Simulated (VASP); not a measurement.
CdSe, 2 atoms in the cell. The structure is cubic, space group Fm-3m (No. 225). The conventional cell has a = 5.786 Å, b = 5.786 Å, c = 5.786 Å, α = 90.00°, β = 90.00°, γ = 90.00°. Cd (site symmetry m-3m) has 6 Se at 2.89 Å within 3.8 Å. Se (site symmetry m-3m) has 6 Cd at 2.89 Å within 3.8 Å. 

- Program: VASP 6.6.1
- Task: single point
- Functional: HSE06
- Potentials or basis: VASP PAW PBE potentials, release 64 (Cd, Se)
- Cutoff: 520 eV
- k mesh: 6 × 6 × 6
- Occupations: fermi-dirac, width 0.05 eV
- Spin: no spin polarisation
- Dipole correction: no
- Grid for exact exchange (PRECFOCK): Normal
- Further INCAR settings: ALGO = Normal; EDIFF = 1e-07; NBANDS = 16
- Share of exact exchange: 0.25
- Screening parameter: 0.2079 1/Å

Potentials or basis: VASP PAW PBE potentials, release 64 (Cd, Se).

Command:

```console
$ cat potpaw_PBE.64/Cd/POTCAR potpaw_PBE.64/Se/POTCAR > POTCAR
$ cp INCAR.step1 INCAR
$ mpirun -np 1 vasp_std > vasp.out
$ cp INCAR.step2 INCAR
$ mpirun -np 1 vasp_std > vasp.out
```

Hardware: 1 thread of Intel Xeon 8259CL (shared host).

Task: How long does it take, and how much memory?

Result: It took 100 min on 1 thread of Intel Xeon 8259CL, on a shared host, peak memory 0.3 GiB. Counts: k points 16.
